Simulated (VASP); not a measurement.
# Cl in VASP: single point with PBE+D3(BJ)

Aim: the single point of Cl with PBE+D3(BJ).

Program: VASP 6.6.1. These are calculated values, not measurements. Logs are shortened: lines on timing, memory, paths and dates and some standing lists are left out, and cuts for length are marked.

## Step 1: The cell of the first run

The cell holds a disordered packing, 12 atoms: a = 7.399 Å, b = 7.399 Å, c = 7.399 Å, α = 90.00°, β = 90.00°, γ = 90.00°.

## Step 2: Single point, PBE+D3(BJ)

INCAR reads:

```
SYSTEM = Cl
PREC = Accurate
ENCUT = 400
EDIFF = 1E-6
ISMEAR = -1
SIGMA = 0.02
LREAL = .FALSE.
LASPH = .TRUE.
NELM = 120
ALGO = Normal
ISIF = 2
LWAVE = .FALSE.
LCHARG = .TRUE.
GGA = PE
IVDW = 12
LELF = .TRUE.
LVHAR = .TRUE.
NBANDS = 54
GGA_COMPAT = .FALSE.
```

KPOINTS reads:

```
Automatic mesh
0
G
  1 1 1
  0 0 0
```

POSCAR reads:

```
Cl
1.0
    7.3986360000      0.0000000000      0.0000000000
    0.0000000000      7.3986360000      0.0000000000
    0.0000000000      0.0000000000      7.3986360000
Cl
12
Direct
    0.3765423789      0.1370117411      0.9023284833
    0.4041285448      0.4397432175      0.8568876750
    0.8549278543      0.1147914291      0.0709860574
    0.8972194334      0.3202887667      0.2520059103
    1.0066179766      1.0349880708      0.5978128942
    0.8625779130      0.8678626709      0.4745198980
    0.4010333797      0.4290385417      0.4403784698
    0.4489881648      0.6657848825      0.3237218320
    0.4081563142      0.7635731775      0.9039233718
    0.5903790915      0.8243816833      0.6730294611
    1.0162684041      0.4738305817      0.7959980732
    0.8023776274      0.4087239864      0.6613651489
```

Potentials or basis: VASP PAW PBE potentials, release 64 (Cl).

On the command line:

```bash
> cat potpaw_PBE.64/Cl/POTCAR > POTCAR
> mpirun -np 1 vasp_gam > vasp.out
```

OUTCAR:

```text
SYSTEM = Cl
   PREC = Accurate
   ENCUT = 400
   EDIFF = 1E-6
   ISMEAR = -1
   LREAL = .FALSE.
   LASPH = .TRUE.
   NELM = 120
   ISIF = 2
   GGA = PE
   IVDW = 12
 IVDW          = 12

 ion  position               nearest neighbor table
   1  0.377  0.137  0.902-   2 2.27
   2  0.404  0.440  0.857-   1 2.27   9 2.42
   3  0.855  0.115  0.071-   4 2.05
   4  0.897  0.320  0.252-   3 2.05
   5  0.007  0.035  0.598-   6 1.87
   6  0.863  0.868  0.475-   5 1.87  10 2.51
   7  0.401  0.429  0.440-   8 1.98
   8  0.449  0.666  0.324-   7 1.98
   9  0.408  0.764  0.904-  10 2.22   2 2.42
  10  0.590  0.824  0.673-   9 2.22   6 2.51
  11  0.016  0.474  0.796-  12 1.93
  12  0.802  0.409  0.661-  11 1.93

  LATTYP: Found a simple cubic cell.
 ALAT       =     7.3986360000

  Lattice vectors:

 A1 = (   7.3986360000,   0.0000000000,   0.0000000000)
 A2 = (   0.0000000000,   7.3986360000,   0.0000000000)
 A3 = (   0.0000000000,   0.0000000000,   7.3986360000)

Analysis of symmetry for initial positions (statically):
=====================================================================
 Subroutine PRICEL returns:
 Original cell was already a primitive cell.

 Routine SETGRP: Setting up the symmetry group for a
 simple cubic supercell.

 Subroutine GETGRP returns: Found  1 space group operations
 (whereof  1 operations were pure point group operations)
 out of a pool of 48 trial point group operations.

The static configuration has the point symmetry C_1 .

Analysis of symmetry for dynamics (positions and initial velocities):
=====================================================================
 Subroutine PRICEL returns:
 Original cell was already a primitive cell.

 Routine SETGRP: Setting up the symmetry group for a
 simple cubic supercell.

 Subroutine GETGRP returns: Found  1 space group operations
 (whereof  1 operations were pure point group operations)
 out of a pool of 48 trial point group operations.

The dynamic configuration has the point symmetry C_1 .

 Subroutine INISYM returns: Found  1 space group operations
 (whereof  1 operations are pure point group operations),
 and found     1 'primitive' translations

----------------------------------------------------------------------------------------

                                     Primitive cell

  volume of cell :     405.0000

  direct lattice vectors                    reciprocal lattice vectors
     7.398636000  0.000000000  0.000000000     0.135160048  0.000000000  0.000000000
     0.000000000  7.398636000  0.000000000     0.000000000  0.135160048  0.000000000
     0.000000000  0.000000000  7.398636000     0.000000000  0.000000000  0.135160048

  length of vectors
     7.398636000  7.398636000  7.398636000     0.135160048  0.135160048  0.135160048

  position of ions in fractional coordinates (direct lattice)
     0.376542379  0.137011741  0.902328483
     0.404128545  0.439743218  0.856887675
     0.854927854  0.114791429  0.070986057
     0.897219433  0.320288767  0.252005910
     0.006617977  0.034988071  0.597812894
     0.862577913  0.867862671  0.474519898
     0.401033380  0.429038542  0.440378470
     0.448988165  0.665784882  0.323721832
     0.408156314  0.763573177  0.903923372
     0.590379091  0.824381683  0.673029461
     0.016268404  0.473830582  0.795998073
     0.802377627  0.408723986  0.661365149

  ion indices of the primitive-cell ions
   primitive index   ion index
                 1           1
                 2           2
                 3           3
                 4           4
                 5           5
                 6           6
                 7           7
                 8           8
                 9           9
                10          10
                11          11
                12          12

----------------------------------------------------------------------------------------

 KPOINTS: Automatic mesh

Automatic generation of k-mesh.
 Grid dimensions read from file:
 generate k-points for:    1    1    1

 Generating k-lattice:

  Cartesian coordinates                     Fractional coordinates (reciprocal lattice)
     0.135160048  0.000000000  0.000000000     1.000000000  0.000000000  0.000000000
     0.000000000  0.135160048  0.000000000     0.000000000  1.000000000  0.000000000
     0.000000000  0.000000000  0.135160048     0.000000000  0.000000000  1.000000000

  Length of vectors
     0.135160048  0.135160048  0.135160048

  Shift w.r.t. Gamma in fractional coordinates (k-lattice)
     0.000000000  0.000000000  0.000000000

 Subroutine IBZKPT returns following result:
 ===========================================

 Found      1 irreducible k-points:

 Following reciprocal coordinates:
            Coordinates               Weight
  0.000000  0.000000  0.000000      1.000000
   k-points           NKPTS =      1   k-points in BZ     NKDIM =      1   number of bands    NBANDS=     54
   number of dos      NEDOS =    301   number of ions     NIONS =     12
   total plane-waves  NPLWV = 110592
   dimension x,y,z NGX =    48 NGY =   48 NGZ =   48
   dimension x,y,z NGXF=    96 NGYF=   96 NGZF=   96
   ions per type =              12
   NGX,Y,Z   is equivalent  to a cutoff of  10.79, 10.79, 10.79 a.u.
   NGXF,Y,Z  is equivalent  to a cutoff of  21.57, 21.57, 21.57 a.u.
 SYSTEM =  Cl
   PREC   = accura    normal or accurate (medium, high low for compatibility)
   ISTART =      0    job   : 0-new  1-cont  2-samecut
   ICHARG =      2    charge: 1-file 2-atom 10-const
   ISPIN  =      1    spin polarized calculation?
   LNONCOLLINEAR =      F non collinear calculations
   LSORBIT =      F    spin-orbit coupling
   LASPH  =      T    aspherical Exc in radial PAW
   ENCUT  =  400.0 eV  29.40 Ry    5.42 a.u.  12.07 12.07 12.07*2*pi/ulx,y,z
   NELM   =    120;   NELMIN=  2; NELMDL= -5     # of ELM steps
   EDIFF  = 0.1E-05   stopping-criterion for ELM
   LREAL  =      F    real-space projection
   EDIFFG = 0.1E-04   stopping-criterion for IOM
   NSW    =      0    number of steps for IOM
   IBRION =     -1    ionic relax: 0-MD 1-quasi-New 2-CG
   NFREE  =      0    steps in history (QN), initial steepest desc. (CG)
   ISIF   =      2    stress and relaxation
   ISYM   =      2    0-nonsym 1-usesym 2-fastsym
   POTIM  = 0.5000    time-step for ionic-motion
   TEBEG  =    0.0;   TEEND  =   0.0 temperature during run
   PSTRESS=    0.0 pullay stress
   NELECT =      84.0000    total number of electrons
   NUPDOWN=      -1.0000    fix difference up-down
   EMIN   =  10.00;   EMAX   =-10.00  energy-range for DOS
   EFERMI =   0.00;   METHOD = LEGACY
   ISMEAR =    -1;   SIGMA  =   0.02  broadening in eV -4-tet -1-fermi 0-gaus
   EFERMI_NEDOS =   21; number of points for ismear=-14 and -15
   IALGO  =     38    algorithm
   IMIX   =      4    mixing-type and parameters
     AMIX     =   0.40;   BMIX     =  1.00
     AMIX_MAG =   1.60;   BMIX_MAG =  1.00
  volume/ion in A,a.u.               =      33.75       227.76
  Fermi-wavevector in a.u.,A,eV,Ry     =   0.969058  1.831253 12.776859  0.939073
  Thomas-Fermi vector in A             =   2.099079
   LORBIT       =      0    0 simple, 1 ext, 2 COOP (PROOUT), +10 PAW based schemes
   GGA     = PE    functional components
   LHFCALC =     F    Hartree Fock is set to
   AEXX    =    0.0000 exact exchange contribution
   IVDW    =    12    specifies the selected vdW correction
   LEPSILON=     F    determine dielectric tensor
   LRPA    =     F    only Hartree local field effects (RPA)
 non-spin polarized calculation
  energy-cutoff  :      400.00
  volume of cell :      405.00
 maximum number of plane-waves:      3625
   NGX = 25   NGY = 25   NGZ = 25

 number of electron      83.9999996 magnetization

 Free energy of the ion-electron system (eV)
  ---------------------------------------------------
  ext. energy  EPLUGINS =         0.00000000
  ---------------------------------------------------
  free energy    TOTEN  =       -21.31261348 eV

  energy without entropy =      -21.31261348  energy(sigma->0) =      -21.31261348

 E-fermi :  -0.6438     XC(G=0):  -6.9146

 val. band max:       -1.1808952810   @ k =   0.0000   0.0000   0.0000
 cond. band min:       0.3547874178   @ k =   0.0000   0.0000   0.0000
 fundamental gap:      1.5356826988
 Fermi energy:        -0.6438427648

 k-point     1 :       0.0000    0.0000    0.0000
  band No.  band energies     occupation
      1     -19.8550      2.00000
      2     -18.3416      2.00000
      3     -18.2222      2.00000
      4     -17.4453      2.00000
      5     -17.2886      2.00000
      6     -15.8089      2.00000
      7     -14.8131      2.00000
      8     -14.1036      2.00000
      9     -14.0194      2.00000
     10     -13.7446      2.00000
     11     -13.6802      2.00000
     12     -13.3740      2.00000
     13      -7.7160      2.00000
     14      -6.8237      2.00000
     15      -6.6930      2.00000
     16      -6.4582      2.00000
     17      -6.1292      2.00000
     18      -5.8751      2.00000
     19      -5.4994      2.00000
     20      -5.1924      2.00000
     21      -5.0873      2.00000
     22      -4.8774      2.00000
     23      -4.7256      2.00000
     24      -4.4922      2.00000
     25      -4.4001      2.00000
     26      -4.0708      2.00000
     27      -3.9526      2.00000
     28      -3.7205      2.00000
     29      -3.1257      2.00000
     30      -2.9320      2.00000
     31      -2.8229      2.00000
     32      -2.5223      2.00000
     33      -2.4515      2.00000
     34      -2.1115      2.00000
     35      -2.0594      2.00000
     36      -1.7694      2.00000
     37      -1.7573      2.00000
     38      -1.5738      2.00000
     39      -1.4502      2.00000
     40      -1.3670      2.00000
     41      -1.2603      2.00000
     42      -1.1809      2.00000
     43       0.3548      0.00000
     44       1.1101      0.00000
     45       1.1679      0.00000
     46       1.7950      0.00000
     47       2.0187      0.00000
     48       2.3504      0.00000
     49       4.6680      0.00000
     50       6.5104      0.00000
     51       6.6495      0.00000
     52       6.9856      0.00000
     53       7.0393      0.00000
     54       7.2390      0.00000

------------------------ aborting loop because EDIFF is reached ----------------------------------------

 Edisp (eV)   -1.52475

 E8    (eV) :    -0.5060

  FORCE on cell =-STRESS in cart. coord.  units (eV):
  Direction    XX          YY          ZZ          XY          YZ          ZX
  --------------------------------------------------------------------------------------
  -------------------------------------------------------------------------------------
  Total       4.93524    -2.48488     4.50561     1.84242     1.69085     3.03065
  in kB      19.52379    -9.83015    17.82415     7.28861     6.68900    11.98922
  external pressure =        9.17 kB  Pullay stress =        0.00 kB

 VOLUME and BASIS-vectors are now :
 -----------------------------------------------------------------------------
  energy-cutoff  :      400.00
  volume of cell :      405.00
      direct lattice vectors                 reciprocal lattice vectors
     7.398636000  0.000000000  0.000000000     0.135160048  0.000000000  0.000000000
     0.000000000  7.398636000  0.000000000     0.000000000  0.135160048  0.000000000
     0.000000000  0.000000000  7.398636000     0.000000000  0.000000000  0.135160048

 POSITION                                       TOTAL-FORCE (eV/Angst)
 -----------------------------------------------------------------------------------
      2.78590      1.01370      6.67600         0.287292      0.058720     -0.447942
      2.99000      3.25350      6.33980        -0.154417     -0.763151      1.449698
      6.32530      0.84930      0.52520         0.120371      0.641520      0.430250
      6.63820      2.36970      1.86450        -0.192935     -0.623538     -0.623560
      0.04896      0.25886      4.42300         1.732520      1.362487      1.493316
      6.38190      6.42100      3.51080        -1.372789     -1.707512     -1.558166
      2.96710      3.17430      3.25820        -0.032325      0.133818     -0.342487
      3.32190      4.92590      2.39510        -0.113855     -0.250483     -0.588240
      3.01980      5.64940      6.68780         0.128930      0.894791     -0.987692
      4.36800      6.09930      4.97950        -0.250262      0.090793      1.152751
      0.12036      3.50570      5.88930         1.313207      0.249034      0.608889
      5.93650      3.02400      4.89320        -1.465737     -0.086479     -0.586817
 -----------------------------------------------------------------------------------
    total drift:                                0.000255      0.000655      0.000224

  FREE ENERGIE OF THE ION-ELECTRON SYSTEM (eV)
  ---------------------------------------------------
  free  energy   TOTEN  =       -22.8373587390 eV

  energy  without entropy=      -22.8373587390  energy(sigma->0) =      -22.83735874
```

Wall time 23 s (1 thread of Intel Xeon (Emerald Rapids), shared host); peak memory 0.29 GiB.

What came out:

```yaml
Free_energy: -22.8374 eV
Pressure: 0.9 GPa
Largest_force: 2.688 eV/Å
Dispersion_energy_per_atom: -0.127 eV
```

Forces in eV/Å, atoms in the order of the input:
```
Cl   0.287  0.059 -0.448
Cl  -0.154 -0.763  1.450
Cl   0.120  0.642  0.430
Cl  -0.193 -0.624 -0.624
Cl   1.733  1.362  1.493
Cl  -1.373 -1.708 -1.558
Cl  -0.032  0.134 -0.342
Cl  -0.114 -0.250 -0.588
Cl   0.129  0.895 -0.988
Cl  -0.250  0.091  1.153
Cl   1.313  0.249  0.609
Cl  -1.466 -0.086 -0.587
```

Caveat: the k points lie up to 0.85 Å⁻¹ apart, too coarse for converged energies, forces and pressures.
